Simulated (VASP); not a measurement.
C, 24 atoms in the cell. The cell holds a slab with vacuum, 24 atoms: a = 5.051 Å, b = 2.526 Å, c = 24.422 Å, α = 90.00°, β = 90.00°, γ = 90.00°. 

| Property | Result |
| --- | --- |
| Program | VASP 6.6.1 |
| Task | single point |
| Functional | PBE |
| Potentials or basis | VASP PAW PBE potentials, release 64 (C) |
| Cutoff | 520 eV |
| k mesh | 4 × 7 × 1 |
| Occupations | gaussian, width 0.03 eV |
| Spin | no spin polarisation |
| Dipole correction | yes |
| Further INCAR settings | ALGO = Normal; EDIFF = 1e-06; NBANDS = 66; ISYM = 0; NELMDL = -8 |

Potentials or basis: VASP PAW PBE potentials, release 64 (C).

Run with:

```bash
$ cat potpaw_PBE.64/C/POTCAR > POTCAR
$ mpirun -np 1 vasp_std > vasp.out
```

Hardware: 1 thread of Oxide Virtual Turin-like Processor, on a shared host.

Problem. Estimate the wall time of this run.

Solution. It took 23 min on 1 thread of Oxide Virtual Turin-like Processor, on a shared host, peak memory 0.45 GiB. Counts: scf iterations 27, k points 15.
